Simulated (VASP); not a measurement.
# Al4B3Sb (Cmmm) in VASP: single point with PBE

Aim: the single point of Al4B3Sb with PBE.

All numbers are computed with VASP 6.6.1; they aren't measurements. Logs are shortened: lines on timing, memory, paths and dates and some standing lists are left out, and cuts for length are marked.

## (1) The cell of the first run

Symmetry: Cmmm, No. 65, orthorhombic system. Conventional cell: a = 4.883 Å, b = 9.703 Å, c = 5.087 Å, α = 90.00°, β = 90.00°, γ = 90.00°. Within 3.2 Å of Al (site symmetry 2/m) lie 6 Al at 2.44 to 2.91 Å and 6 B at 2.46 to 3.16 Å. Al (site symmetry m2m) has 7 Al at 2.83 to 3.42 Å and 3 Sb at 2.98 to 3.14 Å and 6 B at 3.06 to 3.47 Å within 3.7 Å. B (site symmetry 2mm) has 2 B at 1.61 to 1.64 Å within 2.1 Å. Within 2.2 Å of B (site symmetry mmm) lie 2 B at 1.64 Å. Sb (site symmetry mmm) has 8 B at 2.67 to 3.53 Å and 14 Al at 2.98 to 3.72 Å within 3.8 Å.

The cell was generated, and may not be a known phase.

## (2) Single point, PBE

INCAR reads:

```
PREC     = Accurate       # precision mode
ENCUT    = 500            # plane-wave cutoff, eV
EDIFF    = 1E-6           # SCF threshold, eV
ISMEAR   = 0              # smearing method
SIGMA    = 0.2            # smearing width, eV
LREAL    = False          # projectors in reciprocal space
LASPH    = True           # aspherical terms in the spheres
NELM     = 120            # most SCF steps
ALGO     = Normal         # electronic algorithm
ISIF     = 2              # what is computed and relaxed
LWAVE    = False          # write WAVECAR
LCHARG   = False          # write CHGCAR
GGA      = PE             # functional
NBANDS   = 23             # bands
GGA_COMPAT= False
```

KPOINTS reads:

```
Automatic mesh
0
Gamma
  4 4 3
```

POSCAR reads:

```
Al4B3Sb
1.0
    2.4415029006     -4.8516473318      0.0000000000
    2.4415029006      4.8516473318      0.0000000000
    0.0000000000      0.0000000000      5.0874659083
Al B Sb
4 3 1
Direct
    0.0000000000      0.5000000000      0.0000000000
    0.5000000000      0.0000000000      0.0000000000
    0.6760277198      0.3239722802      0.5000000000
    0.3239722802      0.6760277198      0.5000000000
    0.1650611735      0.1650611735      0.0000000000
    0.8349388265      0.8349388265      0.0000000000
    0.5000000000      0.5000000000      0.0000000000
    0.0000000000      0.0000000000      0.5000000000
```

Potentials or basis: VASP PAW PBE potentials, release 64 (Al, B, Sb).

Started as:

```sh
> cat potpaw_PBE.64/Al/POTCAR potpaw_PBE.64/B/POTCAR potpaw_PBE.64/Sb/POTCAR > POTCAR
> mpirun -np 1 vasp_std > vasp.out
```

OUTCAR:

```text
PREC = Accurate
   ENCUT = 500
   EDIFF = 1E-6
   ISMEAR = 0
   LREAL = False
   LASPH = True
   NELM = 120
   ISIF = 2
   GGA = PE

 ion  position               nearest neighbor table
   1  0.000  0.500  0.000-   2 2.44   2 2.44   6 2.46   5 2.46   7 2.72   7 2.72   3 2.91   4 2.91
                             4 2.91   3 2.91
   2  0.500  0.000  0.000-   1 2.44   1 2.44   6 2.46   5 2.46   7 2.72   7 2.72   3 2.91   4 2.91
                             4 2.91   3 2.91
   3  0.676  0.324  0.500-   4 2.83   4 2.83   2 2.91   1 2.91   2 2.91   1 2.91   8 2.98   8 2.98
                             8 3.14
   4  0.324  0.676  0.500-   3 2.83   3 2.83   2 2.91   1 2.91   2 2.91   1 2.91   8 2.98   8 2.98
                             8 3.14
   5  0.165  0.165  0.000-   6 1.61   7 1.64   1 2.46   2 2.46   8 2.67   8 2.67
   6  0.835  0.835  0.000-   5 1.61   7 1.64   1 2.46   2 2.46   8 2.67   8 2.67
   7  0.500  0.500  0.000-   5 1.64   6 1.64   1 2.72   2 2.72   2 2.72   1 2.72
   8  0.000  0.000  0.500-   5 2.67   6 2.67   5 2.67   6 2.67   3 2.98   4 2.98   3 2.98   4 2.98
                             3 3.14   4 3.14

  LATTYP: Found a base centered orthorhombic cell.
 ALAT       =     4.8830058012
 B/A-ratio  =     1.9871560794
 C/A-ratio  =     1.0418717723

  Lattice vectors:

 A1 = (   2.4415029006,  -4.8516473318,   0.0000000000)
 A2 = (   2.4415029006,   4.8516473318,   0.0000000000)
 A3 = (   0.0000000000,   0.0000000000,   5.0874659083)

Analysis of symmetry for initial positions (statically):
=====================================================================
 Subroutine PRICEL returns:
 Original cell was already a primitive cell.

 Routine SETGRP: Setting up the symmetry group for a
 base centered orthorhombic supercell.

 Subroutine GETGRP returns: Found  8 space group operations
 (whereof  8 operations were pure point group operations)
 out of a pool of  8 trial point group operations.

The static configuration has the point symmetry D_2h.

Analysis of symmetry for dynamics (positions and initial velocities):
=====================================================================
 Subroutine PRICEL returns:
 Original cell was already a primitive cell.

 Routine SETGRP: Setting up the symmetry group for a
 base centered orthorhombic supercell.

 Subroutine GETGRP returns: Found  8 space group operations
 (whereof  8 operations were pure point group operations)
 out of a pool of  8 trial point group operations.

The dynamic configuration has the point symmetry D_2h.

 Subroutine INISYM returns: Found  8 space group operations
 (whereof  8 operations are pure point group operations),
 and found     1 'primitive' translations

----------------------------------------------------------------------------------------

                                     Primitive cell

  volume of cell :     120.5252

  direct lattice vectors                    reciprocal lattice vectors
     2.441502901 -4.851647332  0.000000000     0.204791893 -0.103057779  0.000000000
     2.441502901  4.851647332  0.000000000     0.204791893  0.103057779  0.000000000
     0.000000000  0.000000000  5.087465908     0.000000000  0.000000000  0.196561514

  length of vectors
     5.431336691  5.431336691  5.087465908     0.229261042  0.229261042  0.196561514

  position of ions in fractional coordinates (direct lattice)
     0.000000000  0.500000000  0.000000000
     0.500000000  0.000000000  0.000000000
     0.676027720  0.323972280  0.500000000
     0.323972280  0.676027720  0.500000000
     0.165061173  0.165061173  0.000000000
     0.834938827  0.834938827  0.000000000
     0.500000000  0.500000000  0.000000000
     0.000000000  0.000000000  0.500000000

  ion indices of the primitive-cell ions
   primitive index   ion index
                 1           1
                 2           2
                 3           3
                 4           4
                 5           5
                 6           6
                 7           7
                 8           8

----------------------------------------------------------------------------------------

 KPOINTS: Automatic mesh

Automatic generation of k-mesh.
 Grid dimensions read from file:
 generate k-points for:    4    4    3

 Generating k-lattice:

  Cartesian coordinates                     Fractional coordinates (reciprocal lattice)
     0.051197973 -0.025764445  0.000000000     0.250000000  0.000000000  0.000000000
     0.051197973  0.025764445  0.000000000     0.000000000  0.250000000  0.000000000
     0.000000000  0.000000000  0.065520505     0.000000000  0.000000000  0.333333333

  Length of vectors
     0.057315260  0.057315260  0.065520505

  Shift w.r.t. Gamma in fractional coordinates (k-lattice)
     0.000000000  0.000000000  0.000000000

 Subroutine IBZKPT returns following result:
 ===========================================

 Found     14 irreducible k-points:

 Following reciprocal coordinates:
            Coordinates               Weight
  0.000000  0.000000  0.000000      1.000000
  0.250000  0.000000  0.000000      4.000000
  0.500000  0.000000  0.000000      2.000000
  0.250000  0.250000  0.000000      2.000000
  0.500000  0.250000  0.000000      4.000000
 -0.250000  0.250000  0.000000      2.000000
  0.500000  0.500000  0.000000      1.000000
  0.000000  0.000000  0.333333      2.000000
  0.250000  0.000000  0.333333      8.000000
  0.500000  0.000000  0.333333      4.000000
  0.250000  0.250000  0.333333      4.000000
  0.500000  0.250000  0.333333      8.000000
 -0.250000  0.250000  0.333333      4.000000
  0.500000  0.500000  0.333333      2.000000
   k-points           NKPTS =     14   k-points in BZ     NKDIM =     14   number of bands    NBANDS=     23
   number of dos      NEDOS =    301   number of ions     NIONS =      8
   total plane-waves  NPLWV =  64000
   dimension x,y,z NGX =    40 NGY =   40 NGZ =   40
   dimension x,y,z NGXF=    80 NGYF=   80 NGZF=   80
   ions per type =               4   3   1
   NGX,Y,Z   is equivalent  to a cutoff of  12.24, 12.24, 13.07 a.u.
   NGXF,Y,Z  is equivalent  to a cutoff of  24.49, 24.49, 26.14 a.u.
 SYSTEM =  unknown system
   PREC   = accura    normal or accurate (medium, high low for compatibility)
   ISTART =      0    job   : 0-new  1-cont  2-samecut
   ICHARG =      2    charge: 1-file 2-atom 10-const
   ISPIN  =      1    spin polarized calculation?
   LNONCOLLINEAR =      F non collinear calculations
   LSORBIT =      F    spin-orbit coupling
   LASPH  =      T    aspherical Exc in radial PAW
   ENCUT  =  500.0 eV  36.75 Ry    6.06 a.u.   9.90  9.90  9.28*2*pi/ulx,y,z
   NELM   =    120;   NELMIN=  2; NELMDL= -5     # of ELM steps
   EDIFF  = 0.1E-05   stopping-criterion for ELM
   LREAL  =      F    real-space projection
   EDIFFG = 0.1E-04   stopping-criterion for IOM
   NSW    =      0    number of steps for IOM
   IBRION =     -1    ionic relax: 0-MD 1-quasi-New 2-CG
   NFREE  =      0    steps in history (QN), initial steepest desc. (CG)
   ISIF   =      2    stress and relaxation
   ISYM   =      2    0-nonsym 1-usesym 2-fastsym
   POTIM  = 0.5000    time-step for ionic-motion
   TEBEG  =    0.0;   TEEND  =   0.0 temperature during run
   PSTRESS=    0.0 pullay stress
   NELECT =      26.0000    total number of electrons
   NUPDOWN=      -1.0000    fix difference up-down
   EMIN   =  10.00;   EMAX   =-10.00  energy-range for DOS
   EFERMI =   0.00;   METHOD = LEGACY
   ISMEAR =     0;   SIGMA  =   0.20  broadening in eV -4-tet -1-fermi 0-gaus
   EFERMI_NEDOS =   21; number of points for ismear=-14 and -15
   IALGO  =     38    algorithm
   IMIX   =      4    mixing-type and parameters
     AMIX     =   0.40;   BMIX     =  1.00
     AMIX_MAG =   1.60;   BMIX_MAG =  1.00
  volume/ion in A,a.u.               =      15.07       101.67
  Fermi-wavevector in a.u.,A,eV,Ry     =   0.981838  1.855405 13.116103  0.964006
  Thomas-Fermi vector in A             =   2.112875
   LORBIT       =      0    0 simple, 1 ext, 2 COOP (PROOUT), +10 PAW based schemes
   GGA     = PE    functional components
   LHFCALC =     F    Hartree Fock is set to
   AEXX    =    0.0000 exact exchange contribution
   IVDW    =     0    specifies the selected vdW correction
   LEPSILON=     F    determine dielectric tensor
   LRPA    =     F    only Hartree local field effects (RPA)
 non-spin polarized calculation
 Gauss-broadening in eV      SIGMA  =   0.20
  energy-cutoff  :      500.00
  volume of cell :      120.53
 maximum number of plane-waves:      3080
   NGX = 19   NGY = 19   NGZ = 19

 number of electron      25.9999999 magnetization

 Free energy of the ion-electron system (eV)
  ---------------------------------------------------
  ext. energy  EPLUGINS =         0.00000000
  ---------------------------------------------------
  free energy    TOTEN  =       -35.96137387 eV

  energy without entropy =      -35.89891234  energy(sigma->0) =      -35.93014311

 E-fermi :   7.3183     XC(G=0): -10.3251

 val. band max:        7.2601536499   @ k =   0.2500   0.0000   0.0000
 cond. band min:       7.3484974847   @ k =   0.2500   0.2500   0.0000
 fundamental gap:      0.0883438348
 Fermi energy:         7.3183486329

 k-point     1 :       0.0000    0.0000    0.0000
  band No.  band energies     occupation
      1      -5.2901      2.00000
      2      -1.0565      2.00000
      3       0.2519      2.00000
      4       0.4271      2.00000
      5       1.2317      2.00000
      6       1.4421      2.00000
[... 15 lines left out ...]
     22      12.4364      0.00000
     23      13.5575      0.00000

 k-point     2 :       0.2500    0.0000    0.0000
  band No.  band energies     occupation
      1      -4.9255      2.00000
      2      -1.8284      2.00000
      3      -0.2960      2.00000
      4       0.3441      2.00000
      5       1.3728      2.00000
      6       1.6359      2.00000
[... 15 lines left out ...]
     22      12.9574      0.00000
     23      13.5002      0.00000
[... 284 lines left out ...]
     22      12.3905      0.00000
     23      13.2183      0.00000

 k-point    14 :       0.5000    0.5000    0.3333
  band No.  band energies     occupation
      1      -4.0868      2.00000
      2      -2.3639      2.00000
      3      -1.7200      2.00000
      4       0.2278      2.00000
      5       0.2632      2.00000
      6       0.3602      2.00000
[... 15 lines left out ...]
     22      11.0186      0.00000
     23      11.2690      0.00000

------------------------ aborting loop because EDIFF is reached ----------------------------------------

  FORCE on cell =-STRESS in cart. coord.  units (eV):
  Direction    XX          YY          ZZ          XY          YZ          ZX
  --------------------------------------------------------------------------------------
  -------------------------------------------------------------------------------------
  Total       -0.5803076     -0.2847359      0.1281284     -0.0000000      0.0000000      0.0000000
  in kB       -7.7141997     -3.7850778      1.7032483     -0.0000000      0.0000000      0.0000000
  external PRESSURE =      -3.2653430 kB  Pullay stress =       0.0000000 kB

 VOLUME and BASIS-vectors are now :
 -----------------------------------------------------------------------------
  energy-cutoff  :      500.00
  volume of cell :      120.53
      direct lattice vectors                 reciprocal lattice vectors
     2.441502901 -4.851647332  0.000000000     0.204791893 -0.103057779  0.000000000
     2.441502901  4.851647332  0.000000000     0.204791893  0.103057779  0.000000000
     0.000000000  0.000000000  5.087465908     0.000000000  0.000000000  0.196561514

 POSITION                                       TOTAL-FORCE (eV/Angst)
 -----------------------------------------------------------------------------------
      1.22075      2.42582      0.00000         0.000000      0.000000      0.000000
      1.22075     -2.42582      0.00000         0.000000      0.000000      0.000000
      2.44150     -1.70805      2.54373         0.000000      0.045506      0.000000
      2.44150      1.70805      2.54373         0.000000     -0.045506      0.000000
      0.80599      0.00000      0.00000         0.045677      0.000000      0.000000
      4.07701      0.00000      0.00000        -0.045677      0.000000      0.000000
      2.44150      0.00000      0.00000         0.000000      0.000000      0.000000
      0.00000      0.00000      2.54373        -0.000000      0.000000      0.000000
 -----------------------------------------------------------------------------------
    total drift:                                0.000000      0.000000      0.000000

  FREE ENERGIE OF THE ION-ELECTRON SYSTEM (eV)
  ---------------------------------------------------
  free  energy   TOTEN  =       -35.9613738729 eV

  energy  without entropy=      -35.8989123402  energy(sigma->0) =      -35.93014311
```

Run time: 22 s. Hardware: 1 thread of Intel Xeon 8481C, shared host; peak memory 0.25 GiB.

What came out:

* Free energy: -35.9614 eV
* Pressure: -0.3 GPa
* Largest force: 0.046 eV/Å
* Band gap on the k mesh: zero (bands 13 and 14 overlap by 1.26 eV)

Forces in eV/Å, atoms in the order of the input:
```
Al   0.000  0.000  0.000
Al   0.000  0.000  0.000
Al   0.000  0.046  0.000
Al   0.000 -0.046  0.000
B    0.046  0.000  0.000
B   -0.046  0.000  0.000
B    0.000  0.000  0.000
Sb   0.000  0.000  0.000
```

Stress tensor (GPa, compression positive):
```
-0.77  0.00  0.00
 0.00 -0.38  0.00
 0.00  0.00  0.17
```

Caveat: the k points lie up to 0.41 Å⁻¹ apart, too coarse for converged energies and pressures of a metal; spin-orbit coupling is left out, which moves the levels of the heavy elements.

The gap in the log of VASP goes by the Fermi energy; the results here count the filled bands.